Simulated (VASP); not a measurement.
# TaN (P6_3/mmc) in VASP: electric field gradients with LDA

Aim: the electric field gradients of TaN with LDA.

Program: VASP 6.6.1. These are calculated values, not measurements. Logs are shortened: lines on timing, memory, paths and dates and some standing lists are left out, and cuts for length are marked.

### Step 1. The cell of the first run

Symmetry: P6_3/mmc, No. 194, hexagonal system. The conventional cell has a = 3.048 Å, b = 3.048 Å, c = 4.918 Å, α = 90.00°, β = 90.00°, γ = 120.00°. Ta (site symmetry -3m) has 6 N at 2.15 Å and 2 Ta at 2.46 Å within 2.8 Å. N (site symmetry -6m2) has 6 Ta at 2.15 Å within 2.8 Å.

### Step 2. Electric field gradients, LDA, collinear spin

Input file INCAR:

```
SYSTEM = TaN
PREC = Accurate ; ENCUT = 520
EDIFF = 1E-8 ; ISMEAR = -1
SIGMA = 0.05 ; LREAL = .FALSE.
LASPH = .TRUE. ; NELM = 150
ALGO = Normal ; ISIF = 2
LWAVE = .FALSE. ; LCHARG = .FALSE.
ISPIN = 2 ; MAGMOM = 2 2 0 0
LORBIT = 11 ; LMAXMIX = 4
GGA = CA ; LEFG = .TRUE.
NBANDS = 28
```

Input file KPOINTS:

```
Automatic mesh
0
G
  18 18 10
  0 0 0
```

Input file POSCAR:

```
TaN
1.0
    3.0480019786      0.0000000000      0.0000000000
   -1.5240009893      2.6396471442      0.0000000000
    0.0000000000      0.0000000000      4.9180000000
Ta N
2 2
Direct
    0.0000000000      0.0000000000      0.0000000000
    0.0000000000      0.0000000000      0.5000000000
    0.3333333333      0.6666666667      0.2500000000
    0.6666666667      0.3333333333      0.7500000000
```

Potentials or basis: VASP PAW LDA potentials, release 64 (Ta_pv, N).

Launch:

```
> cat potpaw_LDA.64/Ta_pv/POTCAR potpaw_LDA.64/N/POTCAR > POTCAR
> mpirun -np 1 vasp_std > vasp.out
```

OUTCAR:

```text
SYSTEM = TaN
   PREC = Accurate
   ENCUT = 520
   EDIFF = 1E-8
   ISMEAR = -1
   LREAL = .FALSE.
   LASPH = .TRUE.
   NELM = 150
   ISIF = 2
   ISPIN = 2
   LORBIT = 11
   GGA = CA

 ion  position               nearest neighbor table
   1  0.000  0.000  0.000-   3 2.15   4 2.15   3 2.15   4 2.15   4 2.15   3 2.15   2 2.46   2 2.46

   2  0.000  0.000  0.500-   3 2.15   4 2.15   3 2.15   4 2.15   4 2.15   3 2.15   1 2.46   1 2.46

   3  0.333  0.667  0.250-   1 2.15   2 2.15   1 2.15   2 2.15   1 2.15   2 2.15
   4  0.667  0.333  0.750-   1 2.15   2 2.15   1 2.15   2 2.15   1 2.15   2 2.15

  LATTYP: Found a hexagonal cell.
 ALAT       =     3.0480019786
 C/A-ratio  =     1.6135160130

  Lattice vectors:

 A1 = (   3.0480019786,   0.0000000000,   0.0000000000)
 A2 = (  -1.5240009893,   2.6396471442,   0.0000000000)
 A3 = (   0.0000000000,   0.0000000000,   4.9180000000)

Analysis of symmetry for initial positions (statically):
=====================================================================
 Subroutine PRICEL returns:
 Original cell was already a primitive cell.

 Routine SETGRP: Setting up the symmetry group for a
 hexagonal supercell.

 Subroutine GETGRP returns: Found 24 space group operations
 (whereof 12 operations were pure point group operations)
 out of a pool of 24 trial point group operations.

The static configuration has the point symmetry D_3d.
 The point group associated with its full space group is D_6h.

Analysis of symmetry for dynamics (positions and initial velocities):
=====================================================================
 Subroutine PRICEL returns:
 Original cell was already a primitive cell.

 Routine SETGRP: Setting up the symmetry group for a
 hexagonal supercell.

 Subroutine GETGRP returns: Found 24 space group operations
 (whereof 12 operations were pure point group operations)
 out of a pool of 24 trial point group operations.

The dynamic configuration has the point symmetry D_3d.
 The point group associated with its full space group is D_6h.

Analysis of structural, dynamic, and magnetic symmetry:
=====================================================================
 Subroutine PRICEL returns:
 Original cell was already a primitive cell.

 Routine SETGRP: Setting up the symmetry group for a
 hexagonal supercell.

 Subroutine GETGRP returns: Found 24 space group operations
 (whereof 12 operations were pure point group operations)
 out of a pool of 24 trial point group operations.

The overall configuration has the point symmetry D_3d.
 The point group associated with its full space group is D_6h.

 Subroutine INISYM returns: Found 24 space group operations
 (whereof 12 operations are pure point group operations),
 and found     1 'primitive' translations

----------------------------------------------------------------------------------------

                                     Primitive cell

  volume of cell :      39.5685

  direct lattice vectors                    reciprocal lattice vectors
     3.048001979  0.000000000  0.000000000     0.328083777  0.189419257  0.000000000
    -1.524000989  2.639647144  0.000000000     0.000000000  0.378838513  0.000000000
     0.000000000  0.000000000  4.918000000     0.000000000  0.000000000  0.203334689

  length of vectors
     3.048001979  3.048001979  4.918000000     0.378838513  0.378838513  0.203334689

  position of ions in fractional coordinates (direct lattice)
     0.000000000  0.000000000  0.000000000
     0.000000000  0.000000000  0.500000000
     0.333333333  0.666666667  0.250000000
     0.666666667  0.333333333  0.750000000

  ion indices of the primitive-cell ions
   primitive index   ion index
                 1           1
                 2           2
                 3           3
                 4           4

----------------------------------------------------------------------------------------

 KPOINTS: Automatic mesh

Automatic generation of k-mesh.
 Grid dimensions read from file:
 generate k-points for:   18   18   10

 Generating k-lattice:

  Cartesian coordinates                     Fractional coordinates (reciprocal lattice)
     0.018226876  0.010523292  0.000000000     0.055555556  0.000000000  0.000000000
     0.000000000  0.021046584  0.000000000     0.000000000  0.055555556  0.000000000
     0.000000000  0.000000000  0.020333469     0.000000000  0.000000000  0.100000000

  Length of vectors
     0.021046584  0.021046584  0.020333469

  Shift w.r.t. Gamma in fractional coordinates (k-lattice)
     0.000000000  0.000000000  0.000000000

 Subroutine IBZKPT returns following result:
 ===========================================

 Found    222 irreducible k-points:

 Following reciprocal coordinates:
            Coordinates               Weight
  0.000000  0.000000  0.000000      1.000000
  0.055556  0.000000  0.000000      6.000000
  0.111111  0.000000  0.000000      6.000000
  0.166667 -0.000000  0.000000      6.000000
  0.222222  0.000000  0.000000      6.000000
  0.277778  0.000000  0.000000      6.000000
[... 16 lines left out ...]
  0.333333  0.111111  0.000000     12.000000
  0.388889  0.111111  0.000000     12.000000
 [... further k-points ...]
   k-points           NKPTS =    222   k-points in BZ     NKDIM =    222   number of bands    NBANDS=     28
   number of dos      NEDOS =    301   number of ions     NIONS =      4
   total plane-waves  NPLWV =  23040
   dimension x,y,z NGX =    24 NGY =   24 NGZ =   40
   dimension x,y,z NGXF=    48 NGYF=   48 NGZF=   80
   ions per type =               2   2
   NGX,Y,Z   is equivalent  to a cutoff of  13.09, 13.09, 13.52 a.u.
   NGXF,Y,Z  is equivalent  to a cutoff of  26.18, 26.18, 27.04 a.u.
 SYSTEM =  TaN
   PREC   = accura    normal or accurate (medium, high low for compatibility)
   ISTART =      0    job   : 0-new  1-cont  2-samecut
   ICHARG =      2    charge: 1-file 2-atom 10-const
   ISPIN  =      2    spin polarized calculation?
   LNONCOLLINEAR =      F non collinear calculations
   LSORBIT =      F    spin-orbit coupling
   LASPH  =      T    aspherical Exc in radial PAW
   ENCUT  =  520.0 eV  38.22 Ry    6.18 a.u.   5.67  5.67  9.14*2*pi/ulx,y,z
   NELM   =    150;   NELMIN=  2; NELMDL= -5     # of ELM steps
   EDIFF  = 0.1E-07   stopping-criterion for ELM
   LREAL  =      F    real-space projection
   EDIFFG = 0.1E-06   stopping-criterion for IOM
   NSW    =      0    number of steps for IOM
   IBRION =     -1    ionic relax: 0-MD 1-quasi-New 2-CG
   NFREE  =      0    steps in history (QN), initial steepest desc. (CG)
   ISIF   =      2    stress and relaxation
   ISYM   =      2    0-nonsym 1-usesym 2-fastsym
   POTIM  = 0.5000    time-step for ionic-motion
   TEBEG  =    0.0;   TEEND  =   0.0 temperature during run
   PSTRESS=    0.0 pullay stress
   NELECT =      32.0000    total number of electrons
   NUPDOWN=      -1.0000    fix difference up-down
   EMIN   =  10.00;   EMAX   =-10.00  energy-range for DOS
   EFERMI =   0.00;   METHOD = LEGACY
   ISMEAR =    -1;   SIGMA  =   0.05  broadening in eV -4-tet -1-fermi 0-gaus
   EFERMI_NEDOS =   21; number of points for ismear=-14 and -15
   IALGO  =     38    algorithm
   IMIX   =      4    mixing-type and parameters
     AMIX     =   0.40;   BMIX     =  1.00
     AMIX_MAG =   1.60;   BMIX_MAG =  1.00
  volume/ion in A,a.u.               =       9.89        66.76
  Fermi-wavevector in a.u.,A,eV,Ry     =   1.525252  2.882308 31.652508  2.326394
  Thomas-Fermi vector in A             =   2.633448
   LORBIT       =     11    0 simple, 1 ext, 2 COOP (PROOUT), +10 PAW based schemes
   GGA     = CA    functional components
   LHFCALC =     F    Hartree Fock is set to
   AEXX    =    0.0000 exact exchange contribution
   IVDW    =     0    specifies the selected vdW correction
   LEPSILON=     F    determine dielectric tensor
   LRPA    =     F    only Hartree local field effects (RPA)
 spin polarized calculation
  energy-cutoff  :      520.00
  volume of cell :       39.57
 maximum number of plane-waves:      1093
 NGX is ok and might be reduce to    24

 number of electron      32.0000002 magnetization       0.0018702

 number of electron      32.0000002 magnetization      -0.0000342

 Free energy of the ion-electron system (eV)
  ---------------------------------------------------
  ext. energy  EPLUGINS =         0.00000000
  ---------------------------------------------------
  free energy    TOTEN  =       -46.34487746 eV

  energy without entropy =      -46.32691105  energy(sigma->0) =      -46.33589426

 E-fermi :   9.7490     XC(G=0): -13.9734

 val. band max:        9.7427357961   @ k =   0.1111   0.1111   0.1000
 cond. band min:       9.7531474170   @ k =   0.3333   0.2222   0.2000
 fundamental gap:      0.0104116209
 Fermi energy:         9.7489811899

 spin component 1

 k-point     1 :       0.0000    0.0000    0.0000
  band No.  band energies     occupation
      1     -27.2527      1.00000
      2     -25.3672      1.00000
      3     -25.3672      1.00000
      4     -24.9835      1.00000
      5     -24.9835      1.00000
      6     -24.1720      1.00000
[... 733 lines left out ...]
     27      21.3102      0.00000
     28      22.0583      0.00000

 [... further k-points ...]

 spin component 2

 k-point     1 :       0.0000    0.0000    0.0000
  band No.  band energies     occupation
      1     -27.2527      1.00000
      2     -25.3672      1.00000
      3     -25.3672      1.00000
      4     -24.9835      1.00000
      5     -24.9835      1.00000
      6     -24.1720      1.00000
[... 733 lines left out ...]
     27      21.3102      0.00000
     28      22.0584      0.00000

 [... further k-points ...]

------------------------ aborting loop because EDIFF is reached ----------------------------------------

  FORCE on cell =-STRESS in cart. coord.  units (eV):
  Direction    XX          YY          ZZ          XY          YZ          ZX
  --------------------------------------------------------------------------------------
  -------------------------------------------------------------------------------------
  Total        3.9229928      3.9229928     24.4188989     -0.0000000      0.0000000      0.0000000
  in kB      158.8467936    158.8467936    988.7511765     -0.0000000      0.0000000      0.0000000
  external PRESSURE =     435.4815879 kB  Pullay stress =       0.0000000 kB

 VOLUME and BASIS-vectors are now :
 -----------------------------------------------------------------------------
  energy-cutoff  :      520.00
  volume of cell :       39.57
      direct lattice vectors                 reciprocal lattice vectors
     3.048001979  0.000000000  0.000000000     0.328083777  0.189419257  0.000000000
    -1.524000989  2.639647144  0.000000000     0.000000000  0.378838513  0.000000000
     0.000000000  0.000000000  4.918000000     0.000000000  0.000000000  0.203334689

 POSITION                                       TOTAL-FORCE (eV/Angst)
 -----------------------------------------------------------------------------------
      0.00000      0.00000      0.00000        -0.000000     -0.000000     -0.000000
      0.00000      0.00000      2.45900        -0.000000     -0.000000     -0.000000
     -0.00000      1.75976      1.22950         0.000000      0.000000      0.000000
      1.52400      0.87988      3.68850        -0.000000      0.000000      0.000000
 -----------------------------------------------------------------------------------
    total drift:                               -0.000000      0.000000      0.000000

  FREE ENERGIE OF THE ION-ELECTRON SYSTEM (eV)
  ---------------------------------------------------
  free  energy   TOTEN  =       -46.3448774634 eV

  energy  without entropy=      -46.3269110488  energy(sigma->0) =      -46.33589426

 Electric field gradients (V/A^2)
---------------------------------------------------------------------
 ion       V_xx      V_yy      V_zz      V_xy      V_xz      V_yz
---------------------------------------------------------------------
   1      92.905    92.904  -185.809    -0.000     0.000    -0.000
   2      92.905    92.904  -185.809    -0.000    -0.000     0.000
   3      -2.495    -2.495     4.991     0.000     0.000    -0.000
   4      -2.495    -2.495     4.991     0.000     0.000     0.000
---------------------------------------------------------------------

 Electric field gradients after diagonalization (V/A^2)
 (convention: |V_zz| > |V_xx| > |V_yy|)
----------------------------------------------------------------------
 ion       V_xx      V_yy      V_zz     asymmetry (V_yy - V_xx)/ V_zz
----------------------------------------------------------------------
   1      92.905    92.904  -185.809       0.000
   2      92.905    92.904  -185.809       0.000
   3      -2.496    -2.495     4.991       0.000
   4      -2.496    -2.495     4.991       0.000
----------------------------------------------------------------------

           NMR quadrupolar parameters

 Cq : quadrupolar parameter    Cq=e*Q*V_zz/h
 eta: asymmetry parameters     (V_yy - V_xx)/ V_zz
 Q  : nuclear electric quadrupole moment in mb (millibarn)
----------------------------------------------------------------------
 ion       Cq(MHz)       eta       Q (mb)
----------------------------------------------------------------------
   1      -0.449       0.000       1.000
   2      -0.449       0.000       1.000
   3       0.012       0.000       1.000
   4       0.012       0.000       1.000
----------------------------------------------------------------------

 total charge

# of ion       s       p       d       tot
------------------------------------------
    1        0.330   6.297   2.741   9.369
    2        0.330   6.297   2.741   9.369
    3        1.225   2.558   0.000   3.784
    4        1.225   2.558   0.000   3.784
--------------------------------------------------
tot          3.112  17.710   5.483  26.305

 magnetization (x)

# of ion       s       p       d       tot
------------------------------------------
    1       -0.000  -0.000  -0.000  -0.000
    2       -0.000  -0.000  -0.000  -0.000
    3        0.000   0.000   0.000   0.000
    4        0.000   0.000   0.000   0.000
--------------------------------------------------
tot         -0.000   0.000  -0.000  -0.000
```

Wall time 7.9 min (1 thread of Oxide Virtual Turin-like, shared host); peak memory 0.39 GiB.

What came out:

```yaml
Free_energy: -46.3449 eV
Pressure: 43.5 GPa
Band_gap_on_the_k_mesh: zero (filled and empty bands overlap)
Net_moment: 0.00 μB per cell
Largest_electric_field_gradient_by_atom: Ta -185.8; N +5.0 V/Å²
Valence_electrons_inside_the_program's_atomic_spheres: Ta 9.37; N 3.78
```

Electric field gradients, principal values (V/Å²):
```
atom   least  middle  greatest (by size)
1 Ta  92.904  92.905            -185.809
2 Ta  92.904  92.905            -185.809
 3 N  -2.495  -2.496               4.991
 4 N  -2.495  -2.496               4.991
```

Caveat: the stress differs along the axes, from 16 to 99 GPa; without QUAD_EFG the Cq values of the log hold for a quadrupole moment of 1 mb, not for the nuclei; spin-orbit coupling is left out, which moves the levels of the heavy elements.
